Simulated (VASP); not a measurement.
# WS2 in VASP: single point with PBEsol+D4

Aim: the single point of WS2 with PBEsol+D4.

Program: VASP 6.6.1. These are calculated values, not measurements. Logs are shortened: lines on timing, memory, paths and dates and some standing lists are left out, and cuts for length are marked.

### 1 The cell of the first run

The cell holds a slab with vacuum, 12 atoms: a = 6.261 Å, b = 6.261 Å, c = 26.007 Å, α = 90.00°, β = 90.00°, γ = 120.00°.

### 2 Single point, PBEsol+D4

File INCAR:

```
PREC     = Accurate       # precision mode
ENCUT    = 400            # plane-wave cutoff, eV
EDIFF    = 1E-6           # SCF threshold, eV
ISMEAR   = 0              # smearing method
SIGMA    = 0.04           # smearing width, eV
LREAL    = False          # projectors in reciprocal space
LASPH    = True           # aspherical terms in the spheres
NELM     = 120            # most SCF steps
ALGO     = Normal         # electronic algorithm
ISIF     = 2              # what is computed and relaxed
LWAVE    = False          # write WAVECAR
LCHARG   = True           # write CHGCAR
LDIPOL   = True         
IDIPOL   = 3            
DIPOL    = 0.5 0.5 0.641
GGA      = PS             # functional
IVDW     = 13             # dispersion correction
LELF     = True           # ELF
LVHAR    = True         
LVACPOTAV= True         
NBANDS   = 64             # bands
GGA_COMPAT= False        
NELMDL   = -8
```

File KPOINTS:

```
Automatic mesh
0
Gamma
  9 9 1
```

File POSCAR:

```
WS2
1.0
    6.2614760237      0.0000000000      0.0000000000
   -3.1307380118      5.4225973017      0.0000000000
    0.0000000000      0.0000000000     26.0065437775
S W
8 4
Direct
    0.0746763269      0.2184047223      0.5783109765
    0.0673097777      0.7134146046      0.5783109765
    0.5722998954      0.2110381731      0.5783109765
    0.5714286667      0.7142858333      0.5825678278
    0.0716490361      0.2160365272      0.7014280518
    0.0696779728      0.7127555088      0.7014280518
    0.5729589912      0.2140654639      0.7014280518
    0.5714286667      0.7142858333      0.7012798116
    0.9047620000      0.3809525000      0.6407317126
    0.9077724010      0.8833868721      0.6412883360
    0.4041859711      0.3779420990      0.6412883360
    0.4023276279      0.8815285289      0.6412883360
```

Potentials or basis: VASP PAW PBE potentials, release 64 (S, W_sv).

On the command line:

```sh
cat potpaw_PBE.64/S/POTCAR potpaw_PBE.64/W_sv/POTCAR > POTCAR
mpirun -np 1 vasp_std > vasp.out
```

OUTCAR:

```text
PREC = Accurate
   ENCUT = 400
   EDIFF = 1E-6
   ISMEAR = 0
   LREAL = False
   LASPH = True
   NELM = 120
   ISIF = 2
   GGA = PS
   IVDW = 13
   NELMDL = -8

 ion  position               nearest neighbor table
   1  0.075  0.218  0.578-  11 2.42   9 2.43  10 2.45
   2  0.067  0.713  0.578-  10 2.42   9 2.43  12 2.45
   3  0.572  0.211  0.578-  12 2.42   9 2.43  11 2.45
   4  0.571  0.714  0.583-  11 2.38  10 2.38  12 2.38
   5  0.072  0.216  0.701-  11 2.39  10 2.39   9 2.39
   6  0.070  0.713  0.701-  10 2.39  12 2.39   9 2.39
   7  0.573  0.214  0.701-  12 2.39  11 2.39   9 2.39
   8  0.571  0.714  0.701-  11 2.40  10 2.40  12 2.40
   9  0.905  0.381  0.641-   6 2.39   7 2.39   5 2.39   1 2.43   2 2.43   3 2.43  10 3.12  11 3.12
                            12 3.12  10 3.14  11 3.14  12 3.14
  10  0.908  0.883  0.641-   4 2.38   6 2.39   5 2.39   8 2.40   2 2.42   1 2.45  12 3.10  11 3.10
                             9 3.12   9 3.14  12 3.16  11 3.16
  11  0.404  0.378  0.641-   4 2.38   5 2.39   7 2.39   8 2.40   1 2.42   3 2.45  12 3.10  10 3.10
                             9 3.12   9 3.14  12 3.16  10 3.16
  12  0.402  0.882  0.641-   4 2.38   7 2.39   6 2.39   8 2.40   3 2.42   2 2.45  11 3.10  10 3.10
                             9 3.12   9 3.14  11 3.16  10 3.16

  LATTYP: Found a hexagonal cell.
 ALAT       =     6.2614760237
 C/A-ratio  =     4.1534206438

  Lattice vectors:

 A1 = (   6.2614760237,   0.0000000000,   0.0000000000)
 A2 = (  -3.1307380118,   5.4225973017,   0.0000000000)
 A3 = (   0.0000000000,   0.0000000000,  26.0065437775)

Analysis of symmetry for initial positions (statically):
=====================================================================
 Subroutine PRICEL returns:
 Original cell was already a primitive cell.

 Routine SETGRP: Setting up the symmetry group for a
 hexagonal supercell.

 Subroutine GETGRP returns: Found  3 space group operations
 (whereof  1 operations were pure point group operations)
 out of a pool of 24 trial point group operations.

The static configuration has the point symmetry C_1 .
 The point group associated with its full space group is C_3 .

Analysis of symmetry for dynamics (positions and initial velocities):
=====================================================================
 Subroutine PRICEL returns:
 Original cell was already a primitive cell.

 Routine SETGRP: Setting up the symmetry group for a
 hexagonal supercell.

 Subroutine GETGRP returns: Found  3 space group operations
 (whereof  1 operations were pure point group operations)
 out of a pool of 24 trial point group operations.

The dynamic configuration has the point symmetry C_1 .
 The point group associated with its full space group is C_3 .

 Subroutine INISYM returns: Found  3 space group operations
 (whereof  1 operations are pure point group operations),
 and found     1 'primitive' translations

----------------------------------------------------------------------------------------

                                     Primitive cell

  volume of cell :     883.0122

  direct lattice vectors                    reciprocal lattice vectors
     6.261476024  0.000000000  0.000000000     0.159706752  0.092206736  0.000000000
    -3.130738012  5.422597302  0.000000000     0.000000000  0.184413473  0.000000000
     0.000000000  0.000000000 26.006543777     0.000000000  0.000000000  0.038451861

  length of vectors
     6.261476024  6.261476024 26.006543777     0.184413473  0.184413473  0.038451861

  position of ions in fractional coordinates (direct lattice)
     0.074676327  0.218404722  0.578310976
     0.067309778  0.713414605  0.578310976
     0.572299895  0.211038173  0.578310976
     0.571428667  0.714285833  0.582567828
     0.071649036  0.216036527  0.701428052
     0.069677973  0.712755509  0.701428052
     0.572958991  0.214065464  0.701428052
     0.571428667  0.714285833  0.701279812
     0.904762000  0.380952500  0.640731713
     0.907772401  0.883386872  0.641288336
     0.404185971  0.377942099  0.641288336
     0.402327628  0.881528529  0.641288336

  ion indices of the primitive-cell ions
   primitive index   ion index
                 1           1
                 2           2
                 3           3
                 4           4
                 5           5
                 6           6
[... 30 lines left out ...]

 Found     15 irreducible k-points:

 Following reciprocal coordinates:
            Coordinates               Weight
  0.000000  0.000000  0.000000      1.000000
  0.111111 -0.000000  0.000000      6.000000
  0.222222  0.000000  0.000000      6.000000
  0.333333 -0.000000  0.000000      6.000000
  0.444444  0.000000  0.000000      6.000000
  0.111111  0.111111  0.000000      6.000000
  0.222222  0.111111  0.000000      6.000000
 -0.222222  0.333333  0.000000      6.000000
  0.333333  0.111111  0.000000      6.000000
 -0.333333  0.444444  0.000000      6.000000
  0.444444  0.111111  0.000000      6.000000
  0.222222  0.222222  0.000000      6.000000
  0.333333  0.222222  0.000000      6.000000
 -0.333333 -0.444444  0.000000      6.000000
  0.333333  0.333333  0.000000      2.000000
   k-points           NKPTS =     15   k-points in BZ     NKDIM =     15   number of bands    NBANDS=     64
   number of dos      NEDOS =    301   number of ions     NIONS =     12
   total plane-waves  NPLWV = 317520
   dimension x,y,z NGX =    42 NGY =   42 NGZ =  180
   dimension x,y,z NGXF=    84 NGYF=   84 NGZF=  360
   ions per type =               8   4
   NGX,Y,Z   is equivalent  to a cutoff of  11.15, 11.15, 11.51 a.u.
   NGXF,Y,Z  is equivalent  to a cutoff of  22.30, 22.30, 23.01 a.u.
 SYSTEM =  unknown system
   PREC   = accura    normal or accurate (medium, high low for compatibility)
   ISTART =      0    job   : 0-new  1-cont  2-samecut
   ICHARG =      2    charge: 1-file 2-atom 10-const
   ISPIN  =      1    spin polarized calculation?
   LNONCOLLINEAR =      F non collinear calculations
   LSORBIT =      F    spin-orbit coupling
   LASPH  =      T    aspherical Exc in radial PAW
   ENCUT  =  400.0 eV  29.40 Ry    5.42 a.u.  10.21 10.21 42.41*2*pi/ulx,y,z
   NELM   =    120;   NELMIN=  2; NELMDL= -8     # of ELM steps
   EDIFF  = 0.1E-05   stopping-criterion for ELM
   LREAL  =      F    real-space projection
   EDIFFG = 0.1E-04   stopping-criterion for IOM
   NSW    =      0    number of steps for IOM
   IBRION =     -1    ionic relax: 0-MD 1-quasi-New 2-CG
   NFREE  =      0    steps in history (QN), initial steepest desc. (CG)
   ISIF   =      2    stress and relaxation
   ISYM   =      2    0-nonsym 1-usesym 2-fastsym
   POTIM  = 0.5000    time-step for ionic-motion
   TEBEG  =    0.0;   TEEND  =   0.0 temperature during run
   PSTRESS=    0.0 pullay stress
   NELECT =     104.0000    total number of electrons
   NUPDOWN=      -1.0000    fix difference up-down
   EMIN   =  10.00;   EMAX   =-10.00  energy-range for DOS
   EFERMI =   0.00;   METHOD = LEGACY
   ISMEAR =     0;   SIGMA  =   0.04  broadening in eV -4-tet -1-fermi 0-gaus
   EFERMI_NEDOS =   21; number of points for ismear=-14 and -15
   IALGO  =     38    algorithm
   IMIX   =      4    mixing-type and parameters
     AMIX     =   0.40;   BMIX     =  1.00
     AMIX_MAG =   1.60;   BMIX_MAG =  1.00
  volume/ion in A,a.u.               =      73.58       496.57
  Fermi-wavevector in a.u.,A,eV,Ry     =   0.802473  1.516454  8.761645  0.643963
  Thomas-Fermi vector in A             =   1.910157
   LORBIT       =      0    0 simple, 1 ext, 2 COOP (PROOUT), +10 PAW based schemes
   GGA     = PS    functional components
   LHFCALC =     F    Hartree Fock is set to
   AEXX    =    0.0000 exact exchange contribution
   IVDW    =    13    specifies the selected vdW correction
   LEPSILON=     F    determine dielectric tensor
   LRPA    =     F    only Hartree local field effects (RPA)
 non-spin polarized calculation
 Gauss-broadening in eV      SIGMA  =   0.04
  energy-cutoff  :      400.00
  volume of cell :      883.01
 maximum number of plane-waves:     16068
 NGX is ok and might be reduce to    42
   NGX = 21   NGY = 21   NGZ = 85

 dipolmoment           0.000000      0.000000     -0.001451 electrons x Angstroem

 number of electron     104.0000018 magnetization

 dipolmoment           0.000000      0.000000      0.003147 electrons x Angstroem

 Free energy of the ion-electron system (eV)
  ---------------------------------------------------
  ext. energy  EPLUGINS =         0.00000000
  ---------------------------------------------------
  free energy    TOTEN  =      -100.87543037 eV

  energy without entropy =     -100.87543037  energy(sigma->0) =     -100.87543037

 E-fermi :  -2.3035     XC(G=0):  -3.0360

 val. band max:       -2.6666725558   @ k =   0.3333   0.3333   0.0000
 cond. band min:      -0.7729745850   @ k =   0.3333   0.3333   0.0000
 fundamental gap:      1.8936979708
 Fermi energy:        -2.3035353681

 k-point     1 :       0.0000    0.0000    0.0000
  band No.  band energies     occupation
      1     -76.5884      2.00000
      2     -76.5697      2.00000
      3     -76.5614      2.00000
      4     -76.5614      2.00000
      5     -41.0488      2.00000
      6     -41.0481      2.00000
[... 994 lines left out ...]
     63       0.5332      0.00000
     64       1.4487      0.00000

------------------------ aborting loop because EDIFF is reached ----------------------------------------

  DFT-D4 for vdW energy calculation

  Edisp (eV):   -2.09585

  FORCE on cell =-STRESS in cart. coord.  units (eV):
  Direction    XX          YY          ZZ          XY          YZ          ZX
  --------------------------------------------------------------------------------------
  -------------------------------------------------------------------------------------
  Total      -1.20162    -1.20162    -3.87319    -0.00000     0.00000     0.00000
  in kB      -2.18028    -2.18028    -7.02768    -0.00000     0.00000     0.00000
  external pressure =       -3.80 kB  Pullay stress =        0.00 kB

 VOLUME and BASIS-vectors are now :
 -----------------------------------------------------------------------------
  energy-cutoff  :      400.00
  volume of cell :      883.01
      direct lattice vectors                 reciprocal lattice vectors
     6.261476024  0.000000000  0.000000000     0.159706752  0.092206736  0.000000000
    -3.130738012  5.422597302  0.000000000     0.000000000  0.184413473  0.000000000
     0.000000000  0.000000000 26.006543777     0.000000000  0.000000000  0.038451861

 POSITION                                       TOTAL-FORCE (eV/Angst)
 -----------------------------------------------------------------------------------
     -0.21618      1.18432     15.03987        -0.003213     -0.221151      0.944724
     -1.81206      3.86856     15.03987         0.193129      0.107793      0.944724
      2.92274      1.14438     15.03987        -0.189916      0.113358      0.944724
      1.34175      3.87328     15.15058         0.000000      0.000000     -0.428911
     -0.22773      1.17148     18.24172         0.015702     -0.021015      0.017685
     -1.79516      3.86499     18.24172         0.010348      0.024105      0.017685
      2.91739      1.16079     18.24172        -0.026050     -0.003091      0.017685
      1.34175      3.87328     18.23786         0.000000      0.000000      0.075761
      4.47248      2.06575     16.66322         0.000000      0.000000     -0.727376
      2.91834      4.79025     16.67769        -0.079281      0.027050     -0.602233
      1.34756      2.04943     16.67769         0.063066      0.055135     -0.602233
     -0.24067      4.78017     16.67769         0.016215     -0.082184     -0.602233
 -----------------------------------------------------------------------------------
    total drift:                               -0.000001     -0.000000      0.000797

  FREE ENERGIE OF THE ION-ELECTRON SYSTEM (eV)
  ---------------------------------------------------
  free  energy   TOTEN  =      -102.9712784029 eV

  energy  without entropy=     -102.9712784029  energy(sigma->0) =     -102.97127840

 vacuum level on the upper side and lower side of the slab         3.003         2.986
```

It took 24 min on 1 thread of Intel Xeon Platinum 8259CL at 2.50GHz (Skylake/Cascade Lake), shared host; peak memory 0.87 GiB.

What came out:

* Free energy: -102.9713 eV
* Largest force: 0.970 eV/Å
* Band gap on the k mesh: 1.89 eV
* Dispersion energy per atom: -0.175 eV

Forces on the atoms (eV/Å):
```
S   -0.003 -0.221  0.945
S    0.193  0.108  0.945
S   -0.190  0.113  0.945
S    0.000  0.000 -0.429
S    0.016 -0.021  0.018
S    0.010  0.024  0.018
S   -0.026 -0.003  0.018
S    0.000  0.000  0.076
W    0.000  0.000 -0.727
W   -0.079  0.027 -0.602
W    0.063  0.055 -0.602
W    0.016 -0.082 -0.602
```

Caveat: the PAW data sets were made with another functional, which shifts forces and pressure a little; spin-orbit coupling is left out, which moves the levels of the heavy elements.
